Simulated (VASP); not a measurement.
The system is Yb.

```
Yb
1.0
     0.00000    2.61128    2.61128
     2.61128    0.00000    2.61128
     2.61128    2.61128    0.00000
Yb
1
Direct
  0.00000 0.00000 0.00000
```

Program: VASP 6.6.1. Alike in all runs: potentials or basis VASP PAW PBE potentials, release 64 (Yb); no spin polarisation; cell as given; k mesh 13 × 13 × 13; cutoff (eV) 520; smearing fermi-dirac 0.05 eV.

**Question.** Order these runs on this cell by their pressure, lowest first.
A. level r2SCAN
B. level LDA
C. level PBEsol

**Answer.** B (-4.1 GPa), C (-2.0 GPa), A (-0.5 GPa).

Caveats: the PAW data sets were made with another functional, which shifts forces and pressure a little; the cell stands under tension (at least some runs).

Timing: 3 timed runs behind this took 52 s to 6.4 min of wall time each, on one MPI rank of Intel Xeon Platinum 8488C (Sapphire Rapids). The hosts were shared, so the times are rough.
